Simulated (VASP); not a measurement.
# AlCo (P1) in VASP: relaxation of cell and atoms with PBE

Aim: the relaxation of cell and atoms of AlCo with PBE.

Program: VASP 6.6.1. These are calculated values, not measurements. Logs are shortened: lines on timing, memory, paths and dates and some standing lists are left out, and cuts for length are marked.

## 1. The cell of the first run

The typed cell holds 4 atoms: a = 2.867 Å, b = 2.871 Å, c = 5.663 Å, α = 90.87°, β = 91.60°, γ = 88.23°.

## 2. Relaxation of cell and atoms, PBE

Input file INCAR:

```
  ALGO = Fast
  EDIFF = 1E-7
  EDIFFG = -0.025
  ENCUT = 600
  GGA = PE
  IBRION = 2
  ISIF = 3
  ISMEAR = 0
  LASPH = True
  LCHARG = False
  LREAL = False
  LWAVE = False
  NELM = 100
  NSW = 80
  PREC = Accurate
  SIGMA = 0.2
```

Input file KPOINTS:

```
k-points
0
Gamma
  8 8 4
```

Input file POSCAR:

```
AlCo
1.0
   -0.0395475778      2.8667499851      0.0441105575
   -0.0212799579      0.0441135099      2.8709010404
    5.6621481904     -0.0790951556     -0.0425570673
Al Co
2 2
Direct
    0.5357493440      0.4884381669      0.2551010557
    0.4931743638      0.5110880273      0.7503111239
   -0.0342688178      0.0319311700     -0.0071929986
    0.0053451099     -0.0314573642      0.5017808189
```

Potentials or basis: VASP PAW PBE potentials, release 64 (Al, Co).

Command:

```bash
> cat potpaw_PBE.64/Al/POTCAR potpaw_PBE.64/Co/POTCAR > POTCAR
> mpirun -np 1 vasp_std > vasp.out
```

OUTCAR:

```text
EDIFF = 1E-7
   EDIFFG = -0.025
   ENCUT = 600
   GGA = PE
   IBRION = 2
   ISIF = 3
   ISMEAR = 0
   LASPH = True
   LREAL = False
   NELM = 100
   NSW = 80
   PREC = Accurate

 ion  position               nearest neighbor table
   1  0.536  0.488  0.255-   3 2.32   4 2.37   4 2.41   4 2.47   3 2.54   3 2.56   4 2.61   3 2.66
                             2 2.81   2 2.86
   2  0.493  0.511  0.750-   3 2.34   4 2.34   3 2.43   4 2.48   4 2.51   3 2.51   3 2.52   4 2.54
                             1 2.81   1 2.86
   3  0.966  0.032  0.993-   1 2.32   2 2.34   2 2.43   2 2.51   2 2.52   1 2.54   1 2.56   1 2.66
                             4 2.79   4 2.89
   4  0.005  0.969  0.502-   2 2.34   1 2.37   1 2.41   1 2.47   2 2.48   2 2.51   2 2.54   1 2.61
                             3 2.79   3 2.89

  LATTYP: Found a triclinic cell.
 ALAT       =     2.8673620680
 B/A-ratio  =     2.1886736628
 C/A-ratio  =     1.0013799188
 COS(alpha) =     0.0004319993
 COS(beta)  =     0.0308438733
 COS(gamma) =     0.4317488697

  Lattice vectors:

 A1 = (   0.0395475778,  -2.8667499851,  -0.0441105575)
 A2 = (  -5.6226006126,  -2.7876548295,  -0.0015534902)
 A3 = (   0.0212799579,  -0.0441135099,  -2.8709010404)

Analysis of symmetry for initial positions (statically):
=====================================================================
 Subroutine PRICEL returns:
 Original cell was already a primitive cell.

 Routine SETGRP: Setting up the symmetry group for a
 triclinic supercell.

 Subroutine GETGRP returns: Found  1 space group operations
 (whereof  1 operations were pure point group operations)
 out of a pool of  2 trial point group operations.

The static configuration has the point symmetry C_1 .

Analysis of symmetry for dynamics (positions and initial velocities):
=====================================================================
 Subroutine PRICEL returns:
 Original cell was already a primitive cell.

 Routine SETGRP: Setting up the symmetry group for a
 triclinic supercell.

 Subroutine GETGRP returns: Found  1 space group operations
 (whereof  1 operations were pure point group operations)
 out of a pool of  2 trial point group operations.

The dynamic configuration has the point symmetry C_1 .

 Subroutine INISYM returns: Found  1 space group operations
 (whereof  1 operations are pure point group operations),
 and found     1 'primitive' translations

----------------------------------------------------------------------------------------

                                     Primitive cell

  volume of cell :      46.5779

  direct lattice vectors                    reciprocal lattice vectors
    -0.039547578  2.866749985  0.044110558     0.004834846  0.348975726 -0.005326432
    -0.021279958  0.044113510  2.870901040     0.002544372 -0.005326075  0.348423398
     5.662148190 -0.079095156 -0.042557067     0.176654746  0.002417423  0.001272271

  length of vectors
     2.867362068  2.871318795  5.662860521     0.349049859  0.348473392  0.176675867

  position of ions in fractional coordinates (direct lattice)
     0.535749344  0.488438167  0.255101056
     0.493174364  0.511088027  0.750311124
     0.965731182  0.031931170  0.992807001
     0.005345110  0.968542636  0.501780819

  ion indices of the primitive-cell ions
   primitive index   ion index
                 1           1
                 2           2
                 3           3
                 4           4

----------------------------------------------------------------------------------------

 KPOINTS: k-points

Automatic generation of k-mesh.
 Grid dimensions read from file:
 generate k-points for:    8    8    4

 Generating k-lattice:

  Cartesian coordinates                     Fractional coordinates (reciprocal lattice)
     0.000604356  0.043621966 -0.000665804     0.125000000  0.000000000 -0.000000000
     0.000318046 -0.000665759  0.043552925     0.000000000  0.125000000  0.000000000
     0.044163687  0.000604356  0.000318068     0.000000000  0.000000000  0.250000000

  Length of vectors
     0.043631232  0.043559174  0.044168967

  Shift w.r.t. Gamma in fractional coordinates (k-lattice)
     0.000000000  0.000000000  0.000000000

 Subroutine IBZKPT returns following result:
 ===========================================

 Found    132 irreducible k-points:

 Following reciprocal coordinates:
            Coordinates               Weight
  0.000000  0.000000  0.000000      1.000000
  0.125000  0.000000  0.000000      2.000000
  0.250000  0.000000  0.000000      2.000000
  0.375000  0.000000 -0.000000      2.000000
  0.500000  0.000000  0.000000      1.000000
 -0.000000  0.125000 -0.000000      2.000000
[... 16 lines left out ...]
  0.125000  0.375000  0.000000      2.000000
  0.250000  0.375000  0.000000      2.000000
 [... further k-points ...]
   k-points           NKPTS =    132   k-points in BZ     NKDIM =    132   number of bands    NBANDS=     16
   number of dos      NEDOS =    301   number of ions     NIONS =      4
   total plane-waves  NPLWV =  27648
   dimension x,y,z NGX =    24 NGY =   24 NGZ =   48
   dimension x,y,z NGXF=    48 NGYF=   48 NGZF=   96
   ions per type =               2   2
   NGX,Y,Z   is equivalent  to a cutoff of  13.91, 13.90, 14.09 a.u.
   NGXF,Y,Z  is equivalent  to a cutoff of  27.83, 27.79, 28.18 a.u.
 SYSTEM =  unknown system
   PREC   = accura    normal or accurate (medium, high low for compatibility)
   ISTART =      0    job   : 0-new  1-cont  2-samecut
   ICHARG =      2    charge: 1-file 2-atom 10-const
   ISPIN  =      1    spin polarized calculation?
   LNONCOLLINEAR =      F non collinear calculations
   LSORBIT =      F    spin-orbit coupling
   LASPH  =      T    aspherical Exc in radial PAW
   ENCUT  =  600.0 eV  44.10 Ry    6.64 a.u.   5.73  5.73 11.31*2*pi/ulx,y,z
   NELM   =    100;   NELMIN=  2; NELMDL= -5     # of ELM steps
   EDIFF  = 0.1E-06   stopping-criterion for ELM
   LREAL  =      F    real-space projection
   EDIFFG = -.3E-01   stopping-criterion for IOM
   NSW    =     80    number of steps for IOM
   IBRION =      2    ionic relax: 0-MD 1-quasi-New 2-CG
   NFREE  =      1    steps in history (QN), initial steepest desc. (CG)
   ISIF   =      3    stress and relaxation
   ISYM   =      2    0-nonsym 1-usesym 2-fastsym
   POTIM  = 0.5000    time-step for ionic-motion
   TEBEG  =    0.0;   TEEND  =   0.0 temperature during run
   PSTRESS=    0.0 pullay stress
   NELECT =      24.0000    total number of electrons
   NUPDOWN=      -1.0000    fix difference up-down
   EMIN   =  10.00;   EMAX   =-10.00  energy-range for DOS
   EFERMI =   0.00;   METHOD = LEGACY
   ISMEAR =     0;   SIGMA  =   0.20  broadening in eV -4-tet -1-fermi 0-gaus
   EFERMI_NEDOS =   21; number of points for ismear=-14 and -15
   IALGO  =     68    algorithm
   IMIX   =      4    mixing-type and parameters
     AMIX     =   0.40;   BMIX     =  1.00
     AMIX_MAG =   1.60;   BMIX_MAG =  1.00
  volume/ion in A,a.u.               =      11.64        78.58
  Fermi-wavevector in a.u.,A,eV,Ry     =   1.312457  2.480185 23.436641  1.722545
  Thomas-Fermi vector in A             =   2.442848
   LORBIT       =      0    0 simple, 1 ext, 2 COOP (PROOUT), +10 PAW based schemes
   GGA     = PE    functional components
   LHFCALC =     F    Hartree Fock is set to
   AEXX    =    0.0000 exact exchange contribution
   IVDW    =     0    specifies the selected vdW correction
   LEPSILON=     F    determine dielectric tensor
   LRPA    =     F    only Hartree local field effects (RPA)
 conjugate gradient relaxation of ions
 non-spin polarized calculation
 RMM-DIIS sequential band-by-band and
 Gauss-broadening in eV      SIGMA  =   0.20
  energy-cutoff  :      600.00
  volume of cell :       46.58
 maximum number of plane-waves:      1570
   NGX = 11   NGY = 11   NGZ = 23

--------------------------------------- Ionic step        1  -------------------------------------------

 number of electron      24.0000000 magnetization

 Free energy of the ion-electron system (eV)
  ---------------------------------------------------
  ext. energy  EPLUGINS =         0.00000000
  ---------------------------------------------------
  free energy    TOTEN  =       -23.73795291 eV

  energy without entropy =      -23.69191092  energy(sigma->0) =      -23.71493192

------------------------ aborting loop because EDIFF is reached ----------------------------------------

  FORCE on cell =-STRESS in cart. coord.  units (eV):
  Direction    XX          YY          ZZ          XY          YZ          ZX
  --------------------------------------------------------------------------------------
  -------------------------------------------------------------------------------------
  Total        1.1117352      0.1830507      0.2502845      1.2522248     -1.4854352      0.3964934
  in kB       38.2412345      6.2965387      8.6092347     43.0737644    -51.0956872     13.6384976
  external PRESSURE =      17.7156693 kB  Pullay stress =       0.0000000 kB
[... 95 lines left out ...]
  FREE ENERGIE OF THE ION-ELECTRON SYSTEM (eV)
  ---------------------------------------------------
  free  energy   TOTEN  =       -23.9353655385 eV

  energy  without entropy=      -23.8883360235  energy(sigma->0) =      -23.91185078

[... ionic steps 4 to 7 ...]

--------------------------------------- Ionic step        8  -------------------------------------------

 number of electron      23.9999993 magnetization

------------------------ aborting loop because EDIFF is reached ----------------------------------------

  FORCE on cell =-STRESS in cart. coord.  units (eV):
  Direction    XX          YY          ZZ          XY          YZ          ZX
  --------------------------------------------------------------------------------------
  -------------------------------------------------------------------------------------
  Total       -0.1255739     -0.0664830     -0.0778775      0.0040112     -0.0052118      0.0008850
  in kB       -4.3268478     -2.2907760     -2.6833923      0.1382133     -0.1795821      0.0304925
  external PRESSURE =      -3.1003387 kB  Pullay stress =       0.0000000 kB
[... 61 lines left out ...]
  energy  without entropy=      -23.9416306626  energy(sigma->0) =      -23.96402520

--------------------------------------- Ionic step       10  -------------------------------------------

 number of electron      23.9999992 magnetization

 Free energy of the ion-electron system (eV)
  ---------------------------------------------------
  ext. energy  EPLUGINS =         0.00000000
  ---------------------------------------------------
  free energy    TOTEN  =       -23.98661939 eV

  energy without entropy =      -23.94206487  energy(sigma->0) =      -23.96434213

 E-fermi :  10.5308     XC(G=0): -12.2563

 val. band max:       10.4970045199   @ k =   0.5000   0.3750   0.0000
 cond. band min:      10.5853481399   @ k =   0.1250   0.3750   0.0000
 fundamental gap:      0.0883436200
 Fermi energy:        10.5308288076

 k-point     1 :       0.0000    0.0000    0.0000
  band No.  band energies     occupation
      1      -0.5116      2.00000
      2       3.7637      2.00000
      3       3.9361      2.00000
      4       7.6015      2.00000
      5       7.6018      2.00000
      6       8.1890      2.00000
[... 8 lines left out ...]
     15      16.5073      0.00000
     16      16.5117      0.00000
[... 420 lines left out ...]
  band No.  band energies     occupation
      1       3.0580      2.00000
      2       5.5811      2.00000
      3       6.4329      2.00000
      4       6.7379      2.00000
      5       7.2511      2.00000
      6       8.0334      2.00000
[... 8 lines left out ...]
     15      14.3508      0.00000
     16      14.5967      0.00000

 [... further k-points ...]

------------------------ aborting loop because EDIFF is reached ----------------------------------------

  FORCE on cell =-STRESS in cart. coord.  units (eV):
  Direction    XX          YY          ZZ          XY          YZ          ZX
  --------------------------------------------------------------------------------------
  -------------------------------------------------------------------------------------
  Total        0.0341817      0.0419902      0.0410612     -0.0231113      0.0281872      0.0079268
  in kB        1.1807771      1.4505147      1.4184237     -0.7983594      0.9737019      0.2738229
  external PRESSURE =       1.3499052 kB  Pullay stress =       0.0000000 kB
[... 19 lines left out ...]
  FREE ENERGIE OF THE ION-ELECTRON SYSTEM (eV)
  ---------------------------------------------------
  free  energy   TOTEN  =       -23.9866193864 eV

  energy  without entropy=      -23.9420648692  energy(sigma->0) =      -23.96434213

 reached required accuracy - stopping structural energy minimisation
```

Wall time 12 min (1 thread of Intel Xeon Platinum 8375C at 2.90GHz (Ice Lake), shared host); peak memory 0.26 GiB.

Results:

```yaml
Free_energy: -23.9866 eV
Relaxed_volume: 11.60 Å³/atom
Relaxed_cell: a = 2.851 Å, b = 2.852 Å, c = 5.704 Å, α = 90.01°, β = 89.97°, γ = 90.04°
Space_group_after_relaxing_to_0.1_Å: Pm-3m (No. 221)
Energy_gained_by_relaxing: 62.2 meV/atom
Ionic_steps: 10
Pressure_after_relaxing: 0.1 GPa
Largest_force_after_relaxing: 0.018 eV/Å
Band_gap_on_the_k_mesh: zero (bands 12 and 13 overlap by 0.51 eV)
```

Forces in eV/Å, atoms in the order of the input:
```
Al  -0.004 -0.017  0.004
Al   0.001 -0.003 -0.005
Co   0.004  0.010  0.000
Co  -0.001  0.009  0.000
```

Step by step:
```tsv
step	energy change (eV)	largest force (eV/Å)	pressure (GPa)	volume (Å³)
1	0.0000	1.4997	1.77	46.58
2	-0.1872	0.5699	-3.17	47.42
3	-0.1974	0.3676	-4.18	47.66
4	-0.2318	0.2176	3.09	45.67
5	-0.2345	0.2151	1.48	46.07
6	-0.2474	0.1103	0.37	46.31
7	-0.2476	0.0972	0.32	46.33
8	-0.2485	0.0398	-0.31	46.50
9	-0.2485	0.0364	-0.36	46.51
10	-0.2487	0.0177	0.13	46.38
```

Final structure:
```yaml
crystal:
  lattice:
    - [0.00079, 2.85147, -0.00082]
    - [-0.00034, -0.00115, 2.85154]
    - [5.70410, 0.00167, -0.00047]
  atoms:
    - { symbol: Al, position: [0.50053, 0.49980, 0.25005] }
    - { symbol: Al, position: [0.49994, 0.50020, 0.74999] }
    - { symbol: Co, position: [0.99974, 0.00000, 0.99995] }
    - { symbol: Co, position: [0.99979, 0.00000, 0.50001] }
```

Caveat: the run has no spin polarisation.

The gap in the log of VASP goes by the Fermi energy; the results here count the filled bands.